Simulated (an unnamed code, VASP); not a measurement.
## Ag: VASP beside the unnamed code

```xyz
2
Lattice="2.9817 0.0000 0.0000 -1.4909 2.5823 0.0000 0.0000 0.0000 4.3155" Properties=species:S:1:pos:R:3 pbc="T T T"
Ag    0.0000    1.7215    1.0789
Ag    1.4909    0.8608    3.2366
```

Change from the starting cell: strain +0.040 along x and y, -0.080 along z, atoms carried along.

Alike in both runs: task single point; functional PBEsol; k mesh 24 × 24 × 14; occupations gaussian, width 0.15 eV; no spin polarisation.

|  | VASP | unnamed code |
| --- | --- | --- |
| version | VASP 6.6.1 | unnamed code |
| potentials or method | VASP PAW PBE potentials, release 64 (Ag) | scalar-relativistic, plane waves, PAW |
| plane-wave cutoff (eV) | 520 | 420 |
| valence electrons in the cell | 22 | 38 |

|  | VASP | unnamed code | unnamed code less VASP |
| --- | --- | --- | --- |
| gap on the k mesh at the Fermi level (eV) | none | none | - |
| pressure (GPa) | 2.3 | 2.7 | +0.32 |
| traceless stress, the component that is largest in VASP (GPa) | 7.93 | 8.01 | +0.072 |

VASP's potentials were made for PBE, not for PBEsol. A gap of «none» marks a metal or a gap that the smearing closes. The functional is the same, so the differences come from potentials, cutoffs and numerics. VASP's potentials hold 22 valence electrons a cell and the unnamed code's 38, so a difference there can come from the potentials and not from the codes.

Time and hardware:

|  | VASP | unnamed code |
| --- | --- | --- |
| wall time | not given | 7.6 s |
| run on | 1 core | 2 threads |
| processor | Intel Xeon 6975P-C (Granite Rapids) | Arm Neoverse V1 |
| launch command | `mpirun -np 1 vasp_std > vasp.out` | `dft run input.yaml --threads 2 --pin off --max-ram 5120MiB --backend cpu --events-out ev --progress --plain --runs-dir out` |

Each run was timed once on a shared host, so it is rough. A run may also have computed things that aren't shown. The unnamed code was a development build.
